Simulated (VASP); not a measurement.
**LiPS3: single point with PBE**

Crystal: LiPS3.

```
Li P S
1.0
     3.41060    1.96911    3.59658
    -3.41060    1.96911    3.59658
     0.00000   -3.93822    3.59658
Li P S
1 1 3
Direct
  0.93614 0.93614 0.93614
  0.45120 0.45120 0.45120
  0.60475 0.10807 0.60475
  0.60475 0.60475 0.10807
  0.10807 0.60475 0.60475
```

The cell was generated, and may not be a known phase.

```
Program                : VASP 6.6.1
Task                   : single point
Functional             : PBE
Potentials or basis    : VASP PAW PBE potentials, release 64 (Li_sv, P, S)
Cutoff                 : 750 eV
k mesh                 : 3 × 3 × 3
Occupations            : gaussian, width 0.1 eV
Spin                   : no spin polarisation
Dipole correction      : no
Further INCAR settings : ALGO = Normal; EDIFF = 1e-06; NBANDS = 21
```

| Quantity | Value |
| --- | --- |
| Pressure | -0.3 GPa |
| Largest force | 0.148 eV/Å |
| Band gap on the k mesh | 0.80 eV (least direct gap 0.99 eV) |

Forces on the atoms (eV/Å):
```
Li   0.000  0.000 -0.002
P    0.000  0.000 -0.025
S   -0.128  0.074  0.009
S    0.000 -0.147  0.009
S    0.128  0.074  0.009
```

Stress tensor (GPa, compression positive):
```
-0.43  0.00  0.00
 0.00 -0.43  0.00
 0.00  0.00  0.01
```

Levels at points of the mesh, in eV from the valence-band top:
| k point | band 9 | band 10 | band 11 | band 12 | band 13 | band 14 | band 15 | band 16 | band 17 | band 18 |
| --- | --- | --- | --- | --- | --- | --- | --- | --- | --- | --- |
| (0.00, 0.00, 0.00) | -1.99 | -1.99 | -1.36 | -1.36 | -0.19 | 0.80 | 1.56 | 3.05 | 4.79 | 4.79 |

Wall time 32 s on 1 thread of Intel Xeon 8481C, with other jobs on the host, peak memory 0.32 GiB.

A k mesh can miss the band edges.
